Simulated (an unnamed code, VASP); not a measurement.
## Two plane-wave programs on CaC

```
Ca C
1.0
     3.11870    0.00000    0.00000
     0.00000    3.11870    0.00000
     0.00000    0.00000    3.11870
Ca C
1 1
Cartesian
  0.0000 0.0000 0.0000
  1.5593 1.5593 1.5593
```

Alike in both runs: task relaxation of cell and atoms; functional PBE; k mesh 18 × 18 × 18; occupations gaussian, width 0.1 eV; no spin polarisation.

```csv
,VASP,unnamed code
version,VASP 6.6.1,unnamed code
potentials or method,"VASP PAW PBE potentials, release 64 (Ca_sv, C)","scalar-relativistic, plane waves, PAW"
plane-wave cutoff (eV),600,420
valence electrons in the cell,14,14
```

```tsv
	VASP	unnamed code	unnamed code less VASP
gap on the k mesh at the Fermi level, each at its own relaxed structure (eV)	none	none	-
relaxed volume (Å³/atom)	15.25	15.18	-0.071
relaxed length of the cell vector where the two differ most in proportion (Å)	3.125	3.120	-0.0048
```

A gap of «none» marks a metal or a gap that the smearing closes.

Cost of the runs:

|  | VASP | unnamed code |
| --- | --- | --- |
| wall time | not given | 6.5 s |
| run on | 1 core | 1 thread |
| processor | Intel Xeon 8259CL | AMD EPYC 9R45 (Zen 5) |
| launch command | `mpirun -np 1 vasp_std > vasp.out` | `dft run input.yaml --threads 1 --pin off --max-ram 2048MiB --backend cpu --events-out ev --progress --plain --runs-dir out` |

Each run was timed once on a host shared with other jobs, which can slow it. The unnamed code's time covers its whole relaxation, of 4 steps. The unnamed code was a development build.
